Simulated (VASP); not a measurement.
Input of a VASP 6.6.1 run:

INCAR

```
SYSTEM = Ti
ALGO = Normal
DIPOL = 0.5 0.5 0.500
EDIFF = 1E-6
ENCUT = 400
GGA = PE
GGA_COMPAT = .FALSE.
IDIPOL = 3
ISIF = 2
ISMEAR = 0
ISPIN = 2
LASPH = .TRUE.
LCHARG = .TRUE.
LDIPOL = .TRUE.
LELF = .TRUE.
LMAXMIX = 4
LORBIT = 11
LREAL = .FALSE.
LVACPOTAV = .TRUE.
LVHAR = .TRUE.
LWAVE = .FALSE.
MAGMOM = 2 2 1 1 1
NBANDS = 42
NELM = 200
NELMDL = -8
PREC = Accurate
SIGMA = 0.1
```

File KPOINTS:

```
k-points
0
G
  12 12 1
  0 0 0
```

Contents of POSCAR:

```
Ti
1.0
    2.9381632086      0.0000000000      0.0000000000
   -1.4690816043      2.5445239791      0.0000000000
    0.0000000000      0.0000000000     23.3009308370
Ti
5
Direct
    0.6666666667      0.3333333333      0.3004171829
    0.3333333333      0.6666666667      0.4002085914
    0.6666666667      0.3333333333      0.5006527153
    0.3333333333      0.6666666667      0.6034140773
    0.6666666667      0.3333333333      0.6957536130
```

Potentials or basis: VASP PAW PBE potentials, release 64 (Ti_sv).

Run with:

```sh
$ cat potpaw_PBE.64/Ti_sv/POTCAR > POTCAR
$ mpirun -np 1 vasp_std > vasp.out
```

(1) What does it give for the site moments?

(2) What does it give for the net moment?

(3) What does it give for the largest force?

Answers

(1) Ti +0.59, -0.06, +0.02, +0.30 (each value once) μB.

(2) 1.39 μB per cell.

(3) 0.440 eV/Å.

Timing: the PBE single point behind this (5 atoms in its input) took 12 min (wall time) on one MPI rank of virtual AMD Turin. The host was shared with other jobs, which can slow a run.
